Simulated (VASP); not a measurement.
Runs of VASP 6.6.1 on LiF. The structure is that of space group Fm-3m (No. 225), or close to it. The cells are those of the table. 

| cell | k mesh | smearing | gap on the mesh (eV) | pressure (GPa) |
| --- | --- | --- | --- | --- |
| a = 2.892 Å, angles 60.0°, 2 atoms | 10 × 10 × 10 | gaussian 0.02 eV | (b) | -6.4 |
| a = 2.838 Å, angles 60.0°, 2 atoms | 10 × 10 × 10 | gaussian 0.02 eV | 10.30 | -2.6 |
| a = 2.865 Å, angles 60.0°, 2 atoms | 10 × 10 × 10 | gaussian 0.02 eV | 10.02 | -4.7 |
| a = 2.848 Å, angles 60.0°, 2 atoms | 8 × 8 × 8 | gaussian 0.1 eV | 10.19 | -3.4 |
| a = 2.753 Å, angles 60.0°, 2 atoms | 10 × 10 × 10 | gaussian 0.02 eV | 11.25 | (a) |

Alike in all rows: task single point; level r2SCAN+rVV10; potentials or basis VASP PAW PBE potentials, release 64 (Li_sv, F); no spin polarisation; cutoff (eV) 830.

Question: Fill in the values left out.

Answer: (a) 5.1; (b) 9.77.

Caveats: the PAW data sets were made with another functional, which shifts forces and pressure a little; the cell stands under tension (at least some runs); the cell stands under pressure (at least some runs).

A k mesh can miss the band edges.

Time and hardware: 5 timed runs behind this (inputs of 2 atoms) took 59 s to 2.4 min of wall time each (median 1.9 min), on one MPI rank of AMD EPYC (Zen 3) or Intel Xeon 8481C. Launch command: `mpirun -np 1 vasp_std > vasp.out`. The hosts were shared with other jobs, which can slow a run.
